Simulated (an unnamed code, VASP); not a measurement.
**TiOs: VASP beside the unnamed code**

File INCAR:

```
SYSTEM = TiOs
PREC = Accurate
ENCUT = 600
EDIFF = 1E-6
ISMEAR = -1
SIGMA = 0.15
LREAL = .False.
LASPH = .True.
NELM = 80
ALGO = Normal
ISIF = 3
LWAVE = .False.
LCHARG = .False.
IBRION = 2
NSW = 80
EDIFFG = -0.001
```

The input KPOINTS:

```
Automatic mesh
0
Gamma
  14 14 14
  0 0 0
```

The input POSCAR:

```
TiOs
1.0
    3.0398976923      0.0000000000      0.0000000000
    0.0000000000      3.0398976923      0.0000000000
    0.0000000000      0.0000000000      3.0398976923
Ti Os
1 1
Direct
    0.5000000000      0.5000000000      0.5000000000
    0.0000000000      0.0000000000      0.0000000000
```

Input for the unnamed code:

```yaml
crystal:
  lattice:
    - [3.0398976908, 0.0, 0.0]
    - [0.0, 3.0398976908, 0.0]
    - [0.0, 0.0, 3.0398976908]
  atoms:
    - { symbol: Ti, position: [0.5, 0.5, 0.5] }
    - { symbol: Os, position: [0.0, 0.0, 0.0] }
basis:
  ecutwfc: 420
kpoints:
  mp_grid: { grid: [14, 14, 14] }
hamiltonian:
  xc: lda
scf:
  occupations: { method: fermi_dirac, width: 0.15 }
output:
  forces: true
  stress: true
  eigenvalues: true
relax:
  adjacent_minimum: "off"
  f_tol: 0.001
  max_steps: 60
  cell: { stress_tol: 0.01 }
```

Alike in both runs: task relaxation of cell and atoms; functional LDA; k mesh 14 × 14 × 14; occupations fermi-dirac, width 0.15 eV; no spin polarisation.

|  | VASP | unnamed code |
| --- | --- | --- |
| version | VASP 6.6.1 | unnamed code |
| potentials or method | VASP PAW LDA potentials, release 64 (Ti_sv, Os) | scalar-relativistic, plane waves, PAW |
| plane-wave cutoff (eV) | 600 | 420 |
| valence electrons in the cell | 20 | 28 |

|  | VASP | unnamed code | unnamed code less VASP |
| --- | --- | --- | --- |
| gap on the k mesh at the Fermi level, each at its own relaxed structure (eV) | none | none | - |
| relaxed volume (Å³/atom) | 14.07 | 14.04 | -0.024 |
| relaxed length of the cell vector where the two differ most in proportion (Å) | 3.042 | 3.040 | -0.0017 |

LDA's correlation is that of Perdew and Zunger in VASP and of Perdew and Wang (1992) in the unnamed code. A gap of «none» marks a metal or a gap that the smearing closes. VASP's potentials hold 20 valence electrons a cell and the unnamed code's 28, so a difference there can come from the potentials and not from the codes.

Neither program's run includes spin-orbit coupling.

Cost of the runs:

|  | VASP | unnamed code |
| --- | --- | --- |
| wall time | not given | 16 s |
| run on | 1 core | 1 thread |
| processor | Intel Xeon Platinum 8488C (Sapphire Rapids) | Arm Neoverse V1 |
| launch command | `mpirun -np 1 vasp_std > vasp.out` | `dft run input.yaml --threads 1 --pin off --max-ram 3072MiB --backend cpu --events-out ev --progress --plain --runs-dir out` |

Each time is that of a single run on a shared host, so it is rough. The unnamed code's time covers its whole relaxation, of 4 steps. The unnamed code was a development build.
